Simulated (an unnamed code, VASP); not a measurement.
## One calculation of CsI, two programs

Contents of INCAR:

```
ALGO = Normal
EDIFF = 1E-6
ENCUT = 500
GGA = PS
GGA_COMPAT = F
ISIF = 2
ISMEAR = 0
LASPH = T
LCHARG = F
LREAL = F
LWAVE = F
NBANDS = 15
NELM = 120
PREC = Accurate
SIGMA = 0.02
```

The input KPOINTS:

```
k-points
0
Gamma
  6 6 6
```

POSCAR

```
CsI
1.0
    4.8149914790      0.0427443120      0.1826680000
    0.0427443120      4.6017265890     -0.0427443120
    0.1826680000     -0.0427443120      4.8149914790
Cs I
1 1
Direct
    0.0004736490     -0.0065350556     -0.0004736490
    0.4995263510      0.5065350556      0.5004736490
```

Input for the unnamed code:

```yaml
crystal:
  lattice:
    - [4.814991479, 0.042744312, 0.182668]
    - [0.042744312, 4.601726589, -0.042744312]
    - [0.182668, -0.042744312, 4.814991479]
  atoms:
    - { symbol: Cs, position: [0.000473649, -0.0065350556, -0.000473649] }
    - { symbol: I, position: [0.499526351, 0.5065350556, 0.500473649] }
basis:
  ecutwfc: 420
kpoints:
  mp_grid: { grid: [6, 6, 6] }
hamiltonian:
  xc: pbesol
scf:
  occupations: { method: gaussian, width: 0.02 }
output:
  forces: true
  stress: true
  eigenvalues: true
  populations: true
```

Alike in both runs: task single point; functional PBEsol; k mesh 6 × 6 × 6; occupations gaussian, width 0.02 eV; no spin polarisation.

|  | VASP | unnamed code |
| --- | --- | --- |
| version | VASP 6.6.1 | unnamed code |
| potentials or method | VASP PAW PBE potentials, release 64 (Cs_sv, I), cutoff 500 eV | scalar-relativistic, plane waves, PAW |
| valence electrons in the cell | 16 | 26 |

The unnamed code gave:

| Item | Value |
| --- | --- |
| gap on the k mesh at the Fermi level (eV) | 3.27 |
| least direct gap on the mesh (eV) | 3.36 |
| pressure (GPa) | -1.2 |
| traceless stress, the component that is largest in VASP (GPa) | 0.47 |
| rms of the force components (eV/Å) | 0.012 |

Problem. What did VASP give for the same quantities?

Solution. gap on the k mesh at the Fermi level (eV): 3.27; least direct gap on the mesh (eV): 3.35; pressure (GPa): -1.2; traceless stress, the component that is largest in VASP (GPa): 0.48; rms of the force components (eV/Å): 0.012.

VASP's potentials were made for PBE, not for PBEsol. Atom by atom the forces differ by 0.000 eV/Å (rms over components). VASP's potentials hold 16 valence electrons a cell and the unnamed code's 26, so a difference there can come from the potentials and not from the codes.

Neither program's run includes spin-orbit coupling.

Cost of the runs:

- unnamed code: 24 s of wall time on 1 thread (processor not recorded), started by `dft run input.yaml --threads 1 --pin off --max-ram 1331MiB --backend cpu --events-out ev --progress --plain --runs-dir out`.

Each run was timed once on a host shared with other jobs, which can slow it. A time includes anything else that the run computed. The unnamed code was a development build. These times show the scale of the cost.
